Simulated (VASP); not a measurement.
# Mo3N in VASP: single point with PBE

Aim: the single point of Mo3N with PBE.

All numbers are computed with VASP 6.6.1; they aren't measurements. Logs are shortened: lines on timing, memory, paths and dates and some standing lists are left out, and cuts for length are marked.

## 1. The cell of the first run

The cell holds a slab with vacuum, 8 atoms: a = 4.470 Å, b = 4.470 Å, c = 20.860 Å, α = 90.00°, β = 90.00°, γ = 120.00°.

## 2. Single point, PBE

INCAR

```
SYSTEM = Mo3N
  ALGO = Normal
  DIPOL = 0.5 0.5 0.350
  EDIFF = 1E-6
  ENCUT = 520
  GGA = PE
  IDIPOL = 3
  ISIF = 2
  ISMEAR = 0
  LASPH = .True.
  LCHARG = .True.
  LDIPOL = .True.
  LELF = .True.
  LREAL = .False.
  LVACPOTAV = .True.
  LVHAR = .True.
  LWAVE = .False.
  NBANDS = 57
  NELM = 60
  PREC = Accurate
  SIGMA = 0.1
```

KPOINTS

```
k-points
0
Gamma
  6 6 1
  0 0 0
```

POSCAR

```
Mo3N
1.0
    4.4695765303      0.0000000000      0.0000000000
   -2.2347882651      3.8707668194      0.0000000000
    0.0000000000      0.0000000000     20.8595667262
Mo N
6 2
Direct
    0.6666666667      0.3333333333      0.1917585371
    0.3333333333      0.6666666667      0.2354961900
    0.0000000000      0.0000000000      0.2792338429
    0.6666666667      0.3333333333      0.3191171057
    0.3333333333      0.6666666667      0.3580407041
    0.0000000000      0.0000000000      0.3959606081
    0.2222222222      0.8888888889      0.4813970795
    0.2222222222      0.8888888889      0.5354011277
```

Potentials or basis: VASP PAW PBE potentials, release 64 (Mo_sv, N).

Run with:

```
cat potpaw_PBE.64/Mo_sv/POTCAR potpaw_PBE.64/N/POTCAR > POTCAR
mpirun -np 1 vasp_std > vasp.out
```

OUTCAR:

```text
SYSTEM = Mo3N
   EDIFF = 1E-6
   ENCUT = 520
   GGA = PE
   ISIF = 2
   ISMEAR = 0
   LASPH = .True.
   LREAL = .False.
   NELM = 60
   PREC = Accurate

 ion  position               nearest neighbor table
   1  0.667  0.333  0.192-   4 2.66   2 2.74   2 2.74   2 2.74   3 3.16   3 3.16   3 3.16
   2  0.333  0.667  0.235-   5 2.56   3 2.74   1 2.74   1 2.74   3 2.74   3 2.74   1 2.74   4 3.11
                             4 3.11   4 3.11
   3  0.000  0.000  0.279-   6 2.43   4 2.71   4 2.71   4 2.71   2 2.74   2 2.74   2 2.74   5 3.06
                             5 3.06   5 3.06   1 3.16   1 3.16   1 3.16
   4  0.667  0.333  0.319-   1 2.66   5 2.71   5 2.71   5 2.71   3 2.71   3 2.71   3 2.71   6 3.04
                             6 3.04   6 3.04   2 3.11   2 3.11   2 3.11
   5  0.333  0.667  0.358-   2 2.56   6 2.70   6 2.70   6 2.70   4 2.71   4 2.71   4 2.71   3 3.06
                             3 3.06   3 3.06
   6  0.000  0.000  0.396-   7 2.21   3 2.43   5 2.70   5 2.70   5 2.70   4 3.04   4 3.04   4 3.04

   7  0.222  0.889  0.481-   8 1.13   6 2.21
   8  0.222  0.889  0.535-   7 1.13

  LATTYP: Found a hexagonal cell.
 ALAT       =     4.4695765303
 C/A-ratio  =     4.6670118712

  Lattice vectors:

 A1 = (   4.4695765303,   0.0000000000,   0.0000000000)
 A2 = (  -2.2347882651,   3.8707668194,   0.0000000000)
 A3 = (   0.0000000000,   0.0000000000,  20.8595667262)

Analysis of symmetry for initial positions (statically):
=====================================================================
 Subroutine PRICEL returns:
 Original cell was already a primitive cell.

 Routine SETGRP: Setting up the symmetry group for a
 hexagonal supercell.

 Subroutine GETGRP returns: Found  1 space group operations
 (whereof  1 operations were pure point group operations)
 out of a pool of 24 trial point group operations.

The static configuration has the point symmetry C_1 .

Analysis of symmetry for dynamics (positions and initial velocities):
=====================================================================
 Subroutine PRICEL returns:
 Original cell was already a primitive cell.

 Routine SETGRP: Setting up the symmetry group for a
 hexagonal supercell.

 Subroutine GETGRP returns: Found  1 space group operations
 (whereof  1 operations were pure point group operations)
 out of a pool of 24 trial point group operations.

The dynamic configuration has the point symmetry C_1 .

 Subroutine INISYM returns: Found  1 space group operations
 (whereof  1 operations are pure point group operations),
 and found     1 'primitive' translations

----------------------------------------------------------------------------------------

                                     Primitive cell

  volume of cell :     360.8849

  direct lattice vectors                    reciprocal lattice vectors
     4.469576530  0.000000000  0.000000000     0.223734842  0.129173371  0.000000000
    -2.234788265  3.870766819  0.000000000     0.000000000  0.258346743  0.000000000
     0.000000000  0.000000000 20.859566726     0.000000000  0.000000000  0.047939634

  length of vectors
     4.469576530  4.469576530 20.859566726     0.258346743  0.258346743  0.047939634

  position of ions in fractional coordinates (direct lattice)
     0.666666667  0.333333333  0.191758537
     0.333333333  0.666666667  0.235496190
     0.000000000  0.000000000  0.279233843
     0.666666667  0.333333333  0.319117106
     0.333333333  0.666666667  0.358040704
     0.000000000  0.000000000  0.395960608
     0.222222222  0.888888889  0.481397079
     0.222222222  0.888888889  0.535401128

  ion indices of the primitive-cell ions
   primitive index   ion index
                 1           1
                 2           2
                 3           3
                 4           4
                 5           5
                 6           6
                 7           7
                 8           8

----------------------------------------------------------------------------------------

 KPOINTS: k-points

Automatic generation of k-mesh.
 Grid dimensions read from file:
 generate k-points for:    6    6    1

 Generating k-lattice:

  Cartesian coordinates                     Fractional coordinates (reciprocal lattice)
     0.037289140  0.021528895  0.000000000     0.166666667  0.000000000  0.000000000
     0.000000000  0.043057790  0.000000000     0.000000000  0.166666667  0.000000000
     0.000000000  0.000000000  0.047939634     0.000000000  0.000000000  1.000000000

  Length of vectors
     0.043057790  0.043057790  0.047939634

  Shift w.r.t. Gamma in fractional coordinates (k-lattice)
     0.000000000  0.000000000  0.000000000

 Subroutine IBZKPT returns following result:
 ===========================================

 Found     20 irreducible k-points:

 Following reciprocal coordinates:
            Coordinates               Weight
  0.000000  0.000000  0.000000      1.000000
  0.166667 -0.000000  0.000000      2.000000
  0.000000  0.166667  0.000000      2.000000
 -0.166667  0.166667  0.000000      2.000000
  0.333333  0.000000  0.000000      2.000000
  0.000000  0.333333  0.000000      2.000000
[... 12 lines left out ...]
  0.500000 -0.166667  0.000000      2.000000
  0.333333  0.333333  0.000000      2.000000
   k-points           NKPTS =     20   k-points in BZ     NKDIM =     20   number of bands    NBANDS=     57
   number of dos      NEDOS =    301   number of ions     NIONS =      8
   total plane-waves  NPLWV = 207360
   dimension x,y,z NGX =    36 NGY =   36 NGZ =  160
   dimension x,y,z NGXF=    72 NGYF=   72 NGZF=  320
   ions per type =               6   2
   NGX,Y,Z   is equivalent  to a cutoff of  13.39, 13.39, 12.75 a.u.
   NGXF,Y,Z  is equivalent  to a cutoff of  26.78, 26.78, 25.50 a.u.
 SYSTEM =  Mo3N
   PREC   = accura    normal or accurate (medium, high low for compatibility)
   ISTART =      0    job   : 0-new  1-cont  2-samecut
   ICHARG =      2    charge: 1-file 2-atom 10-const
   ISPIN  =      1    spin polarized calculation?
   LNONCOLLINEAR =      F non collinear calculations
   LSORBIT =      F    spin-orbit coupling
   LASPH  =      T    aspherical Exc in radial PAW
   ENCUT  =  520.0 eV  38.22 Ry    6.18 a.u.   8.31  8.31 38.78*2*pi/ulx,y,z
   NELM   =     60;   NELMIN=  2; NELMDL= -5     # of ELM steps
   EDIFF  = 0.1E-05   stopping-criterion for ELM
   LREAL  =      F    real-space projection
   EDIFFG = 0.1E-04   stopping-criterion for IOM
   NSW    =      0    number of steps for IOM
   IBRION =     -1    ionic relax: 0-MD 1-quasi-New 2-CG
   NFREE  =      0    steps in history (QN), initial steepest desc. (CG)
   ISIF   =      2    stress and relaxation
   ISYM   =      2    0-nonsym 1-usesym 2-fastsym
   POTIM  = 0.5000    time-step for ionic-motion
   TEBEG  =    0.0;   TEEND  =   0.0 temperature during run
   PSTRESS=    0.0 pullay stress
   NELECT =      94.0000    total number of electrons
   NUPDOWN=      -1.0000    fix difference up-down
   EMIN   =  10.00;   EMAX   =-10.00  energy-range for DOS
   EFERMI =   0.00;   METHOD = LEGACY
   ISMEAR =     0;   SIGMA  =   0.10  broadening in eV -4-tet -1-fermi 0-gaus
   EFERMI_NEDOS =   21; number of points for ismear=-14 and -15
   IALGO  =     38    algorithm
   IMIX   =      4    mixing-type and parameters
     AMIX     =   0.40;   BMIX     =  1.00
     AMIX_MAG =   1.60;   BMIX_MAG =  1.00
  volume/ion in A,a.u.               =      45.11       304.42
  Fermi-wavevector in a.u.,A,eV,Ry     =   1.045509  1.975726 14.872388  1.093090
  Thomas-Fermi vector in A             =   2.180308
   LORBIT       =      0    0 simple, 1 ext, 2 COOP (PROOUT), +10 PAW based schemes
   GGA     = PE    functional components
   LHFCALC =     F    Hartree Fock is set to
   AEXX    =    0.0000 exact exchange contribution
   IVDW    =     0    specifies the selected vdW correction
   LEPSILON=     F    determine dielectric tensor
   LRPA    =     F    only Hartree local field effects (RPA)
 non-spin polarized calculation
 Gauss-broadening in eV      SIGMA  =   0.10
  energy-cutoff  :      520.00
  volume of cell :      360.88
 maximum number of plane-waves:      9745
 NGX is ok and might be reduce to    36

 dipolmoment           0.000000      0.000000     -0.005884 electrons x Angstroem

 number of electron      94.0000012 magnetization

 dipolmoment           0.000000      0.000000      0.104461 electrons x Angstroem

 Free energy of the ion-electron system (eV)
  ---------------------------------------------------
  ext. energy  EPLUGINS =         0.00000000
  ---------------------------------------------------
  free energy    TOTEN  =       -75.62664492 eV

  energy without entropy =      -75.58596997  energy(sigma->0) =      -75.60630745

 E-fermi :   0.8024     XC(G=0):  -5.1834

 val. band max:        0.7931826231   @ k =  -0.3333   0.1667   0.0000
 cond. band min:       0.8044149686   @ k =  -0.1667   0.5000   0.0000
 fundamental gap:      0.0112323456
 Fermi energy:         0.8024043539

 k-point     1 :       0.0000    0.0000    0.0000
  band No.  band energies     occupation
      1     -60.3597      2.00000
      2     -60.1238      2.00000
      3     -60.0774      2.00000
      4     -60.0566      2.00000
      5     -59.9038      2.00000
      6     -59.8583      2.00000
[... 49 lines left out ...]
     56       2.8178      0.00000
     57       2.8626      0.00000

 k-point     2 :       0.1667   -0.0000    0.0000
  band No.  band energies     occupation
      1     -60.3384      2.00000
      2     -60.1246      2.00000
      3     -60.0832      2.00000
      4     -60.0557      2.00000
      5     -59.9086      2.00000
      6     -59.8700      2.00000
[... 49 lines left out ...]
     56       2.7819      0.00000
     57       2.8273      0.00000
[... 1018 lines left out ...]
     56       2.4826      0.00000
     57       2.6887      0.00000

 k-point    20 :       0.3333    0.3333    0.0000
  band No.  band energies     occupation
      1     -60.2093      2.00000
      2     -60.1638      2.00000
      3     -60.1428      2.00000
      4     -60.0175      2.00000
      5     -59.9262      2.00000
      6     -59.9248      2.00000
[... 49 lines left out ...]
     56       2.3384      0.00000
     57       2.7162      0.00000

------------------------ aborting loop because EDIFF is reached ----------------------------------------

  FORCE on cell =-STRESS in cart. coord.  units (eV):
  Direction    XX          YY          ZZ          XY          YZ          ZX
  --------------------------------------------------------------------------------------
  -------------------------------------------------------------------------------------
  Total       -5.0485138     -4.9170228      0.9207463      0.0366219      0.0894936     -0.3811783
  in kB      -22.4132821    -21.8295176      4.0877271      0.1625858      0.3973141     -1.6922716
  external PRESSURE =     -13.3850242 kB  Pullay stress =       0.0000000 kB

 VOLUME and BASIS-vectors are now :
 -----------------------------------------------------------------------------
  energy-cutoff  :      520.00
  volume of cell :      360.88
      direct lattice vectors                 reciprocal lattice vectors
     4.469576530  0.000000000  0.000000000     0.223734842  0.129173371  0.000000000
    -2.234788265  3.870766819  0.000000000     0.000000000  0.258346743  0.000000000
     0.000000000  0.000000000 20.859566726     0.000000000  0.000000000  0.047939634

 POSITION                                       TOTAL-FORCE (eV/Angst)
 -----------------------------------------------------------------------------------
      2.23479      1.29026      4.00000        -0.087427      0.021745      1.620341
     -0.00000      2.58051      4.91235        -0.043622      0.050074     -0.291995
      0.00000      0.00000      5.82470         0.165217     -0.009584     -1.943651
      2.23479      1.29026      6.65664         0.041319     -0.092515     -0.505218
     -0.00000      2.58051      7.46857         0.197930     -0.112710      0.063969
      0.00000      0.00000      8.25957         0.201720     -0.027833      1.049581
     -0.99324      3.44068     10.04173        -0.983704      0.362390     -1.269853
     -0.99324      3.44068     11.16824         0.508566     -0.191569      1.276827
 -----------------------------------------------------------------------------------
    total drift:                               -0.000022     -0.000003      0.001388

  FREE ENERGIE OF THE ION-ELECTRON SYSTEM (eV)
  ---------------------------------------------------
  free  energy   TOTEN  =       -75.6266449195 eV

  energy  without entropy=      -75.5859699737  energy(sigma->0) =      -75.60630745

 vacuum level on the upper side and lower side of the slab         5.390         4.298
```

It took 18 min on 1 thread of Intel Xeon Platinum 8259CL at 2.50GHz (Skylake/Cascade Lake), shared host; peak memory 0.66 GiB.

What came out:

| Item | Value |
| --- | --- |
| Free energy | -75.6266 eV |
| Largest force | 1.951 eV/Å |
| Band gap on the k mesh | 0.01 eV (least direct gap 0.04 eV) |

Forces in eV/Å, atoms in the order of the input:
```
Mo  -0.087  0.022  1.620
Mo  -0.044  0.050 -0.292
Mo   0.165 -0.010 -1.944
Mo   0.041 -0.093 -0.505
Mo   0.198 -0.113  0.064
Mo   0.202 -0.028  1.050
N   -0.984  0.362 -1.270
N    0.509 -0.192  1.277
```

Caveat: the standard files for N, O and F lose accuracy on very short bonds.
